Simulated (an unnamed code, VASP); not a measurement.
## One calculation of Fe, two programs

Contents of INCAR:

```
SYSTEM = Fe
PREC     = Accurate       ! precision mode
ENCUT    = 520            ! plane-wave cutoff, eV
EDIFF    = 1E-6           ! SCF threshold, eV
ISMEAR   = -1             ! smearing method
SIGMA    = 0.1            ! smearing width, eV
LREAL    = .False.        ! projectors in reciprocal space
LASPH    = .True.         ! aspherical terms in the spheres
NELM     = 200            ! most SCF steps
ALGO     = Normal         ! electronic algorithm
ISIF     = 2              ! what is computed and relaxed
LWAVE    = .False.        ! write WAVECAR
LCHARG   = .False.        ! write CHGCAR
ISPIN    = 2              ! spin polarisation
MAGMOM   = 4              ! initial moments
LORBIT   = 11             ! projections on sites
LMAXMIX  = 4              ! l up to which the mixer works
GGA      = PE             ! functional
NBANDS   = 14             ! bands
GGA_COMPAT= .False.
```

KPOINTS

```
regular mesh
0
Gamma
  1 1 1
  0 0 0
```

The input POSCAR:

```
Fe
1.0
    8.5000000000      0.0000000000      0.0000000000
    0.0000000000      8.5000000000      0.0000000000
    0.0000000000      0.0000000000      8.5000000000
Fe
1
Direct
    0.0000000000      0.0000000000      0.0000000000
```

Input for the unnamed code:

```yaml
crystal:
  lattice:
    - [8.5, 0, 0]
    - [0, 8.5, 0]
    - [0, 0, 8.5]
  atoms:
    - { symbol: Fe, position: [0, 0, 0], spin: 4.0 }
kpoints:
  mp_grid: { grid: [1, 1, 1], shift: [0, 0, 0] }
hamiltonian:
  xc: pbe
  pseudopotentials: { kind: nc }
scf:
  occupations: { method: fermi_dirac }
  algorithm: direct_min
magnetization:
  spin_polarized: true
```

Alike in both runs: task single point; functional PBE; k mesh 1 × 1 × 1; collinear spin.

|  | VASP | unnamed code |
| --- | --- | --- |
| version | VASP 6.6.1 | unnamed-code development build |
| potentials or method | VASP PAW PBE potentials, release 64 (Fe) | scalar-relativistic |
| plane-wave cutoff (eV) | 520 | 1225 |
| occupations | fermi-dirac, width 0.1 eV | fermi-dirac |

|  | VASP | unnamed code | unnamed code less VASP |
| --- | --- | --- | --- |
| net moment per atom (μB) | 4.00 | 4.00 | 0.000 |
| size of the moment on the site where the two differ most (μB) | 3.62 | 4.00 | +0.377 |

Site moments also hang on the region over which each program counts them.
